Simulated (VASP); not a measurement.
# TiC (P1) in VASP: a series of runs, part 2 of 2

VASP 6.6.1. Earlier steps stand in the parts before.

## 5. Single point, PBEsol

This run uses another cell than the first one, of 10.36 Å³/atom.

INCAR reads:

```
ALGO = Normal
EDIFF = 1E-6
ENCUT = 600
GGA = PS
GGA_COMPAT = False
ISIF = 2
ISMEAR = -1
LASPH = True
LCHARG = False
LREAL = False
LWAVE = False
NBANDS = 15
NELM = 120
PREC = Accurate
SIGMA = 0.1
```

KPOINTS reads:

```
k-points
0
Gamma
  6 6 6
```

POSCAR reads:

```
TiC
1.0
    0.0198300000      2.0669200000      2.2040700000
    2.2045800000      0.0253100000      2.1985900000
    2.2770600000      2.1339100000     -0.0471600000
Ti C
1 1
Direct
    0.0071117921      0.9933260030      0.9886800690
    0.5118700000      0.4943200000      0.5081400000
```

Potentials or basis: VASP PAW PBE potentials, release 64 (Ti_sv, C).

Launch:

```sh
$ cat potpaw_PBE.64/Ti_sv/POTCAR potpaw_PBE.64/C/POTCAR > POTCAR
$ mpirun -np 1 vasp_std > vasp.out
```

OUTCAR:

```text
EDIFF = 1E-6
   ENCUT = 600
   GGA = PS
   ISIF = 2
   ISMEAR = -1
   LASPH = True
   LREAL = False
   NELM = 120
   PREC = Accurate

 ion  position               nearest neighbor table
   1  0.007  0.993  0.989-   2 2.04   2 2.14   2 2.18   2 2.22   2 2.24   2 2.28
   2  0.512  0.494  0.508-   1 2.04   1 2.14   1 2.18   1 2.22   1 2.24   1 2.28

  LATTYP: Found a triclinic cell.
 ALAT       =     3.1210251837
 B/A-ratio  =     1.4300028897
 C/A-ratio  =     0.9681651338
 COS(alpha) =     0.0121038864
 COS(beta)  =     0.4614536425
 COS(gamma) =     0.7436985157

  Lattice vectors:

 A1 = (  -2.2770600000,  -2.1339100000,   0.0471600000)
 A2 = (  -4.4618100000,  -0.0923000000,   0.0526400000)
 A3 = (  -0.0198300000,  -2.0669200000,  -2.2040700000)

Analysis of symmetry for initial positions (statically):
=====================================================================
 Subroutine PRICEL returns:
 Original cell was already a primitive cell.

 Routine SETGRP: Setting up the symmetry group for a
 triclinic supercell.

 Subroutine GETGRP returns: Found  1 space group operations
 (whereof  1 operations were pure point group operations)
 out of a pool of  2 trial point group operations.

The static configuration has the point symmetry C_1 .

Analysis of symmetry for dynamics (positions and initial velocities):
=====================================================================
 Subroutine PRICEL returns:
 Original cell was already a primitive cell.

 Routine SETGRP: Setting up the symmetry group for a
 triclinic supercell.

 Subroutine GETGRP returns: Found  1 space group operations
 (whereof  1 operations were pure point group operations)
 out of a pool of  2 trial point group operations.

The dynamic configuration has the point symmetry C_1 .

 Subroutine INISYM returns: Found  1 space group operations
 (whereof  1 operations are pure point group operations),
 and found     1 'primitive' translations

[... 123 lines left out ...]
   LEPSILON=     F    determine dielectric tensor
   LRPA    =     F    only Hartree local field effects (RPA)
 non-spin polarized calculation
  energy-cutoff  :      600.00
  volume of cell :       20.71
 maximum number of plane-waves:       703
   NGX = 13   NGY = 13   NGZ = 13

 number of electron      16.0000000 magnetization

 Free energy of the ion-electron system (eV)
  ---------------------------------------------------
  ext. energy  EPLUGINS =         0.00000000
  ---------------------------------------------------
  free energy    TOTEN  =       -19.64796479 eV

  energy without entropy =      -19.63595824  energy(sigma->0) =      -19.64196152

 E-fermi :   9.1328     XC(G=0): -12.7500

 val. band max:        9.1209861347   @ k =  -0.0000   0.5000   0.5000
 cond. band min:       9.1431533110   @ k =  -0.0000   0.3333   0.3333
 fundamental gap:      0.0221671763
 Fermi energy:         9.1328252884

 k-point     1 :       0.0000    0.0000    0.0000
  band No.  band energies     occupation
      1     -47.2837      2.00000
      2     -23.4618      2.00000
      3     -23.4450      2.00000
      4     -23.3630      2.00000
      5      -3.1974      2.00000
      6       9.2914      0.34000
      7       9.5029      0.04824
      8      10.1067      0.00012
      9      10.3208      0.00001
     10      10.4938      0.00000
     11      10.8686      0.00000
     12      10.9798      0.00000
     13      11.5165      0.00000
     14      19.3827      0.00000
[... 401 lines left out ...]
      2     -23.8706      2.00000
      3     -23.5571      2.00000
      4     -23.5038      2.00000
      5       0.0173      2.00000
      6       4.0171      2.00000
      7       6.1198      2.00000
      8       6.7095      2.00000
      9      10.7862      0.00000
     10      12.3106      0.00000
     11      13.1837      0.00000
     12      15.3857      0.00000
     13      16.3914      0.00000
     14      19.1668      0.00000
     15      23.5040      0.00000

 [... further k-points ...]

------------------------ aborting loop because EDIFF is reached ----------------------------------------

  FORCE on cell =-STRESS in cart. coord.  units (eV):
  Direction    XX          YY          ZZ          XY          YZ          ZX
  --------------------------------------------------------------------------------------
  -------------------------------------------------------------------------------------
  Total       -2.2027221      1.1548694     -2.1778904     -0.9464229      0.3945787      0.5494207
  in kB     -170.3978159     89.3381964   -168.4768895    -73.2132306     30.5237520     42.5019931
  external PRESSURE =     -83.1788363 kB  Pullay stress =       0.0000000 kB

 VOLUME and BASIS-vectors are now :
 -----------------------------------------------------------------------------
  energy-cutoff  :      600.00
  volume of cell :       20.71
      direct lattice vectors                 reciprocal lattice vectors
     0.019830000  2.066920000  2.204070000    -0.226581557  0.246739808  0.224358423
     2.204580000  0.025310000  2.198590000     0.231794964 -0.242367569  0.225200598
     2.277060000  2.133910000 -0.047160000     0.216719178  0.232504126 -0.219986193

 POSITION                                       TOTAL-FORCE (eV/Angst)
 -----------------------------------------------------------------------------------
      4.44129      2.14959      2.15297         0.363084      0.660918      0.053872
      2.25698      2.15483      2.19104        -0.363084     -0.660918     -0.053872
 -----------------------------------------------------------------------------------
    total drift:                               -0.000001      0.000001     -0.000012

  FREE ENERGIE OF THE ION-ELECTRON SYSTEM (eV)
  ---------------------------------------------------
  free  energy   TOTEN  =       -19.6479647919 eV

  energy  without entropy=      -19.6359582429  energy(sigma->0) =      -19.64196152
```

stdout:

```text
POSCAR found type information on POSCAR TiC
 POSCAR found :  2 types and       2 ions
 scaLAPACK will be used
 -----------------------------------------------------------------------------
|                                                                             |
|                                                                             |
|     You enforced a specific xc type in the INCAR file but a different       |
|     I HOPE YOU KNOW WHAT YOU ARE DOING!                                     |
|                                                                             |
 -----------------------------------------------------------------------------

 LDA part: xc-table for (Slater+PW92), standard interpolation
 POSCAR, INCAR and KPOINTS ok, starting setup
 FFT: planning ... GRIDC
 FFT: planning ... GRID_SOFT
 FFT: planning ... GRID
 WAVECAR not read
 entering main loop
```

Run time: 35 s. Hardware: 1 thread of Intel Xeon 8481C, shared host; peak memory 0.18 GiB.

What came out:

```yaml
Free_energy: -19.6480 eV
Pressure: -8.3 GPa
Largest_force: 0.756 eV/Å
Band_gap_on_the_k_mesh: zero (bands 8 and 9 overlap by 1.57 eV)
```

Forces on the atoms (eV/Å):
```
Ti   0.363  0.661  0.054
C   -0.363 -0.661 -0.054
```

Stress tensor (GPa, compression positive):
```
-17.04  -7.32   4.25
 -7.32   8.93   3.05
  4.25   3.05 -16.85
```

Levels at points of the mesh, in eV from the Fermi level:
```
           k point  band 5  band 6  band 7  band 8  band 9  band 10  band 11  band 12
(0.00, 0.00, 0.00)  -12.33    0.16    0.37    0.97    1.19     1.36     1.74     1.85
(0.50, 0.00, 0.00)   -8.77   -5.83   -3.15   -2.87    2.47     3.12     4.18     7.25
(0.00, 0.50, 0.00)   -8.76   -5.82   -3.23   -2.82    2.69     2.99     4.15     7.36
(0.50, 0.50, 0.00)  -10.09   -3.69   -1.75   -0.03    0.32     2.63     3.18     3.54
(0.00, 0.00, 0.50)   -9.09   -5.86   -2.77   -2.57    2.58     2.85     3.83     7.28
(0.50, 0.00, 0.50)   -9.96   -2.98   -1.81   -0.55   -0.20     2.64     3.40     3.42
(0.00, 0.50, 0.50)  -10.08   -3.70   -1.68   -0.01    0.28     2.59     3.18     3.53
(0.50, 0.50, 0.50)   -8.88   -5.84   -3.16   -2.67    2.65     2.94     4.06     7.48
```

Caveat: the k points lie up to 0.42 Å⁻¹ apart, too coarse for converged energies and pressures of a metal; the PAW data sets were made with another functional, which shifts forces and pressure a little.

## 6. Single point, PBEsol

This run uses another cell than the first one, of 10.36 Å³/atom.

INCAR reads:

```
PREC = Accurate ; ENCUT = 600
EDIFF = 1E-6 ; ISMEAR = -1
SIGMA = 0.1 ; LREAL = F
LASPH = T ; NELM = 120
ALGO = Normal ; ISIF = 2
LWAVE = F ; LCHARG = F
GGA = PS ; NBANDS = 15
GGA_COMPAT = F
```

KPOINTS reads:

```
Automatic mesh
0
Gamma
  6 6 6
```

POSCAR, as its differences from that of step 5:

```diff
@@ -8,3 +8,3 @@
 Direct
-    0.0071117921      0.9933260030      0.9886800690
+    0.0059900000      0.9922000000      0.9897800000
     0.5118700000      0.4943200000      0.5081400000
```

Potentials or basis: VASP PAW PBE potentials, release 64 (Ti_sv, C).

Launch:

```sh
$ cat potpaw_PBE.64/Ti_sv/POTCAR potpaw_PBE.64/C/POTCAR > POTCAR
$ mpirun -np 1 vasp_std > vasp.out
```

Wall time 33 s (1 thread of Intel Xeon 8481C, shared host); peak memory 0.18 GiB.

The run converged. Its results:

| Property | Result |
| --- | --- |
| Free energy | -19.6476 eV |
| Pressure | -8.3 GPa |
| Largest force | 0.757 eV/Å |
| Band gap on the k mesh | zero (bands 8 and 9 overlap by 1.55 eV) |

Forces on the atoms (eV/Å):
```
Ti   0.363  0.659  0.088
C   -0.363 -0.659 -0.088
```

Stress tensor (GPa, compression positive):
```
-17.03  -7.33   4.24
 -7.33   8.93   2.98
  4.24   2.98 -16.82
```

Levels at points of the mesh, in eV from the Fermi level:
```tsv
k point	band 6	band 7	band 8	band 9	band 10	band 11
(0.00, 0.00, 0.00)	0.16	0.36	0.97	1.18	1.34	1.76
(0.50, 0.00, 0.00)	-5.83	-3.15	-2.87	2.46	3.12	4.18
(0.00, 0.50, 0.00)	-5.82	-3.23	-2.82	2.69	2.98	4.15
(0.50, 0.50, 0.00)	-3.69	-1.75	-0.03	0.32	2.63	3.18
(0.00, 0.00, 0.50)	-5.86	-2.77	-2.57	2.58	2.85	3.83
(0.50, 0.00, 0.50)	-2.98	-1.81	-0.56	-0.19	2.64	3.40
(0.00, 0.50, 0.50)	-3.70	-1.68	-0.02	0.29	2.59	3.18
(0.50, 0.50, 0.50)	-5.84	-3.16	-2.67	2.65	2.94	4.06
```

Caveat: the k points lie up to 0.42 Å⁻¹ apart, too coarse for converged energies and pressures of a metal; the PAW data sets were made with another functional, which shifts forces and pressure a little.

## 7. Overview

```csv
cell,gap on the mesh (eV),pressure (GPa),largest force (eV/Å)
"a = 3.017, b = 3.108, c = 3.116 Å, angles 59.2, 62.5, 58.3°, 2 atoms, atomic positions A",none,-7.2,0.77
"a = 3.022, b = 3.114, c = 3.121 Å, angles 59.2, 62.5, 58.3°, 2 atoms, atomic positions B",none,-8.2,0.78
"a = 3.022, b = 3.114, c = 3.121 Å, angles 59.2, 62.5, 58.3°, 2 atoms, atomic positions C",none,-8.3,0.76
"a = 3.022, b = 3.114, c = 3.121 Å, angles 59.2, 62.5, 58.3°, 2 atoms, atomic positions D",none,-8.3,0.76
"a = 3.022, b = 3.114, c = 3.121 Å, angles 59.2, 62.5, 58.3°, 2 atoms, atomic positions A",none,-8.3,0.76
```

Alike in all rows: task single point; level PBEsol; potentials or basis VASP PAW PBE potentials, release 64 (Ti_sv, C); no spin polarisation; k mesh 6 × 6 × 6; cutoff (eV) 600; smearing fermi-dirac 0.1 eV.

Caveats: all runs use coarse meshes; the PAW data sets were made with another functional, which shifts forces and pressure a little.

Total energies depend on the potentials used, so only differences within one code and one set of settings carry meaning.

The gap in the log of VASP goes by the Fermi energy; the results here count the filled bands.